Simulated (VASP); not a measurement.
Here is a VASP 6.6.1 calculation.

Contents of INCAR:

```
ALGO = Normal
EDIFF = 1E-6
ENCUT = 520
GGA = PE
ISIF = 2
ISMEAR = 0
LASPH = T
LCHARG = F
LREAL = F
LWAVE = F
NBANDS = 39
NELM = 60
PREC = Accurate
SIGMA = 0.1
```

Contents of KPOINTS:

```
k-points
0
Gamma
  3 3 4
```

File POSCAR:

```
Zr3Se4
1.0
    6.6574321300      0.0000000000      0.0000000000
   -3.3287160700      5.7655053500      0.0000000000
    0.0000000000      0.0000000000      4.3908124000
Zr Se
3 4
Direct
    0.3001283400      0.0000000000      0.0000000000
    0.0000000000      0.3001283400      0.0000000000
    0.6998716600      0.6998716600      0.0000000000
    0.6995113700      0.0000000000      0.0000000000
    0.0000000000      0.6995113700      0.0000000000
    0.3004886300      0.3004886300      0.0000000000
    0.0000000000      0.0000000000      0.0000000000
```

Potentials or basis: VASP PAW PBE potentials, release 64 (Zr_sv, Se).

The run is started by

```bash
$ cat potpaw_PBE.64/Zr_sv/POTCAR potpaw_PBE.64/Se/POTCAR > POTCAR
$ mpirun -np 1 vasp_std > vasp.out
```

Question: Predict the largest force.

Answer: 33.253 eV/Å.

Question: Predict the pressure.

Answer: 121.1 GPa.

Question: Predict the band gap on the k mesh.

Answer: Zero (band 30 reaches 6.12 eV, above the bottom of band 31 at 5.52 eV).

Forces on the atoms (eV/Å):
```
Zr   33.253   0.000   0.000
Zr  -16.626  28.798   0.000
Zr  -16.626 -28.798   0.000
Se  -28.050   0.000   0.000
Se   14.025 -24.292   0.000
Se   14.025  24.292   0.000
Se    0.000   0.000   0.000
```

Caveat: the k points lie up to 0.36 Å⁻¹ apart; forces of over 1 eV/Å act on the atoms, so gaps and moduli don't describe the material at rest.

The PBE single point behind this (7 atoms in its input) took 59 s of wall time on one MPI rank of Intel Xeon Platinum 8375C (Ice Lake). The host was shared, so the time is rough.
